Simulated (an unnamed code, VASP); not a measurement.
Ag in VASP and in the unnamed code

```
CELL_PARAMETERS angstrom
0.00000 2.06750 2.06750
2.06750 0.00000 2.06750
2.06750 2.06750 0.00000
ATOMIC_POSITIONS crystal
Ag 0.00000 0.00000 0.00000
```

Alike in both runs: task single point; functional LDA; k mesh 8 × 8 × 8; occupations gaussian, width 0.1 eV; no spin polarisation.

```csv
,VASP,unnamed code
version,VASP 6.6.1,unnamed code
potentials or method,"VASP PAW LDA potentials, release 64 (Ag), cutoff 520 eV","scalar-relativistic, plane waves, PAW"
valence electrons in the cell,11,19
```

VASP gave:

```
gap on the k mesh at the Fermi level (eV) : none
pressure (GPa)                            : -9.7
```

Task: Estimate the unnamed code's values.

Result: gap on the k mesh at the Fermi level (eV): none; pressure (GPa): -9.8.

LDA's correlation is that of Perdew and Zunger in VASP and of Perdew and Wang (1992) in the unnamed code. A gap of «none» marks a metal or a gap that the smearing closes. VASP's potentials hold 11 valence electrons a cell and the unnamed code's 19, so a difference there can come from the potentials and not from the codes.

Cost of the runs:

|  | VASP | unnamed code |
| --- | --- | --- |
| wall time | not given | 0.2 s |
| run on | 1 core | 4 threads |
| processor | AMD EPYC 7R13 | Intel Xeon 6975P-C (Granite Rapids) |
| launch command | `mpirun -np 1 vasp_std > vasp.out` | `dft run input.yaml --threads 4 --pin off --max-ram 10240MiB --backend cpu --events-out ev --progress --plain --runs-dir out` |

Each run was timed once on a host shared with other jobs, which can slow it. A run may also have computed things that aren't shown. The unnamed code was a development build.
